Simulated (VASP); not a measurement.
Crystal: Pr2B.

```
Pr B
1.0
     3.43820    0.00000    0.00000
     0.00000    3.43820    0.00000
     0.00000    0.00000    5.59341
Pr B
2 1
Direct
  0.00000 0.00000 0.50000
  0.00000 0.00000 0.00000
  0.50000 0.50000 0.50000
```

The cell was generated, and may not be a known phase.

* Program: VASP 6.6.1
* Task: relaxation of cell and atoms
* Functional: PBE
* Potentials or basis: VASP PAW PBE potentials, release 64 (Pr_3, B), 4f in core
* Cutoff: 500 eV
* k mesh: 6 × 6 × 4
* Occupations: gaussian, width 0.2 eV
* Spin: no spin polarisation

At the start: pressure 18.9 GPa; volume 22.04 Å³/atom.

Question: How do energy, volume and symmetry change on relaxing?

Answer: Over 6 steps the energy falls by 400.3 meV/atom and the volume is 30.47 Å³/atom (+38.3 %); space group P4/mmm (No. 123, to 0.1 Å) before and after.

The path:
```
step  energy change (eV)  largest force (eV/Å)  pressure (GPa)  volume (Å³)
   1              0.0000                0.0000           18.87        66.12
   2             -1.0934                0.0000           -1.65        94.18
   3             -1.1119                0.0000           -0.05        89.65
   4             -1.1122                0.0000           -0.26        90.20
   5             -1.1962                0.0000           -0.05        91.14
   6             -1.2010                0.0000            0.14        91.42
```

Final structure:
```
CELL_PARAMETERS angstrom
3.71121 0.00000 0.00000
0.00000 3.71121 0.00000
0.00000 0.00000 6.63766
ATOMIC_POSITIONS crystal
Pr 0.00000 0.00000 0.50000
Pr 0.00000 0.00000 0.00000
B 0.50000 0.50000 0.50000
```

Caveat: the volume moved by over 15 % at a fixed basis, so the end points are rough.

Cost: the PBE cell relaxation behind this (3 atoms in its input) took 2.5 min on one MPI rank of Intel Xeon Platinum 8488C (Sapphire Rapids). The command was `mpirun -np 1 vasp_std > vasp.out`. The host was shared with other jobs.
